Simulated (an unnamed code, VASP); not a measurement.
One calculation of Mg5NiS6, two programs

```
Mg Ni S
1.0
     3.65730    0.00000    0.00000
     0.00000    3.65730    0.00000
     0.00000    0.00000   15.34856
Mg Ni S
5 1 6
Direct
  0.00000 0.00000 0.65932
  0.50000 0.50000 0.82766
  0.00000 0.00000 0.00000
  0.50000 0.50000 0.17234
  0.00000 0.00000 0.34068
  0.50000 0.50000 0.50000
  0.00000 0.00000 0.82893
  0.50000 0.50000 0.00000
  0.00000 0.00000 0.17107
  0.50000 0.50000 0.34664
  0.00000 0.00000 0.50000
  0.50000 0.50000 0.65336
```

Alike in both runs: functional PBE; k mesh 10 × 10 × 4; occupations gaussian, width 0.1 eV; no spin polarisation.

The unnamed code relaxed the structure, and its values are those at the end. VASP's run is a single point on that final structure, the one shown.

|  | VASP | unnamed code |
| --- | --- | --- |
| version | VASP 6.6.1 | unnamed code |
| potentials or method | VASP PAW PBE potentials, release 64 (Mg, Ni, S), cutoff 520 eV | scalar-relativistic, plane waves, PAW |
| valence electrons in the cell | 56 | 104 |

VASP gave:

```
gap on the k mesh at the Fermi level (eV) : none
pressure (GPa)                            : -0.2
rms of the force components (eV/Å)        : 0.006
```

Task: What did the unnamed code give for the same quantities?

Result: gap on the k mesh at the Fermi level (eV): none; pressure (GPa): 0.0; rms of the force components (eV/Å): 0.000.

A gap of «none» marks a metal or a gap that the smearing closes. The functional is the same, so the differences come from potentials, cutoffs and numerics. VASP's potentials hold 56 valence electrons a cell and the unnamed code's 104, so a difference there can come from the potentials and not from the codes.

Cost of the runs:

|  | unnamed code | VASP |
| --- | --- | --- |
| wall time | 216 s | not given |
| run on | 1 thread | 1 core |
| processor | Arm Neoverse V2 | Intel Xeon 6975P-C (Granite Rapids) |
| launch command | `dft run input.yaml --threads 1 --pin off --max-ram 2560MiB --backend cpu --events-out ev --progress --plain --runs-dir out` | `mpirun -np 1 vasp_std > vasp.out` |

Each time is that of a single run on a shared host, so it is rough. The unnamed code's time covers its whole relaxation, of 4 steps. The unnamed code was a development build. These times show the scale of the cost.
